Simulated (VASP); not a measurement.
Crystal: PbO.

```xyz
2
Lattice="3.1794 0.0000 0.0000 0.0000 3.1794 0.0000 0.0000 0.0000 3.1794" Properties=species:S:1:pos:R:3 pbc="T T T"
Pb    0.0000    0.0000    0.0000
O     1.5897    1.5897    1.5897
```

Program: VASP 6.6.1. Alike in all runs: task single point; potentials or basis VASP PAW PBE potentials, release 64 (Pb_d, O); no spin polarisation; cell as given; cutoff (eV) 520.

**Question.** Order these runs on this cell by their band gap on the k mesh, lowest first.
A. level HSE06; k mesh 4 × 4 × 4; smearing gaussian 0.01 eV; grid for exact exchange (PRECFOCK) Normal; share of exact exchange 0.25; screening parameter 0.2079 1/Å
B. level PBE-based global hybrid with 100 % exact exchange; k mesh 4 × 4 × 4; smearing gaussian 0.01 eV; grid for exact exchange (PRECFOCK) Normal; share of exact exchange 1
C. level PBE; k mesh 6 × 6 × 6; smearing methfessel-paxton 0.001 eV

**Answer.** A (0.39 eV), C (0.64 eV), B (5.12 eV).

Caveats: some runs use coarse meshes; the structure was generated, so it needn't be the stable form of PbO; spin-orbit coupling is left out, which moves the levels of the heavy elements.

A k mesh can miss the band edges.

Run times: 3 timed runs behind this (inputs of 2 atoms) needed 3.9 s to 9.9 min of wall time each, on one MPI rank of Intel Xeon 6975P-C (Granite Rapids). Of these: PBE single point, 3.9 s; HSE06 single point, 2.9 min. Launch command: `mpirun -np 1 vasp_std > vasp.out`. The times give a sense of scale, and aren't a controlled comparison. The hosts were shared, so the times are rough.
